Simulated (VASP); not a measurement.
**EuI3: single point with PBE**

EuI3:

```
Eu I
1.0
     0.00000    4.16780    4.16780
     4.16780    0.00000    4.16780
     4.16780    4.16780    0.00000
Eu I
1 3
Direct
  0.00000 0.00000 0.00000
  0.50000 0.50000 0.50000
  0.25000 0.25000 0.25000
  0.75000 0.75000 0.75000
```

```json
{
 "Program": "VASP 6.6.1",
 "Task": "single point",
 "Functional": "PBE",
 "Potentials or basis": "VASP PAW PBE potentials, release 64 (Eu, I)",
 "Cutoff": "520 eV",
 "k mesh": "8 × 8 × 8",
 "Occupations": "gaussian, width 0.05 eV",
 "Spin": "collinear spin, ferromagnetic start",
 "Starting moments": "[7.44, 0.0, 0.0, 0.0] μB"
}
```

```yaml
Pressure: -0.1 GPa
Band_gap_on_the_k_mesh: zero (filled and empty bands overlap)
Net_moment: 6.01 μB per cell
Site_moments: Eu +6.53; I -0.30, -0.14 (each value once) μB
Valence_electrons_inside_the_program's_atomic_spheres: Eu 14.58; I 4.27, 4.29 (each value once)
```

Levels at points of the mesh, in eV from the Fermi level:
Spin up:
| k point | band 19 | band 20 | band 21 | band 22 | band 23 | band 24 | band 25 | band 26 |
| --- | --- | --- | --- | --- | --- | --- | --- | --- |
| (0.00, 0.00, 0.00) | -0.32 | -0.23 | -0.16 | -0.16 | -0.16 | 2.19 | 2.19 | 2.63 |
| (0.50, 0.00, 0.00) | -0.27 | -0.25 | -0.25 | -0.19 | 0.01 | 3.30 | 3.60 | 3.60 |
| (0.50, 0.50, 0.00) | -0.31 | -0.25 | -0.05 | 0.32 | 0.32 | 2.33 | 2.91 | 3.04 |
Spin down:
```
           k point  band 14  band 15  band 16  band 17  band 18  band 19
(0.00, 0.00, 0.00)    -0.46    -0.46    -0.46     2.66     2.66     3.05
(0.50, 0.00, 0.00)    -0.44    -0.44    -0.22     3.98     4.38     4.38
(0.50, 0.50, 0.00)    -0.86    -0.02    -0.02     2.79     3.61     3.65
```

It took 15 min on 1 thread of Intel Xeon 8259CL (shared host), peak memory 0.55 GiB.

Caveat: spin-orbit coupling is left out, which moves the levels of the heavy elements; semilocal functionals describe open f shells poorly, which spoils levels, moments and volumes. The state reached can hang on the start; a lower one may exist.
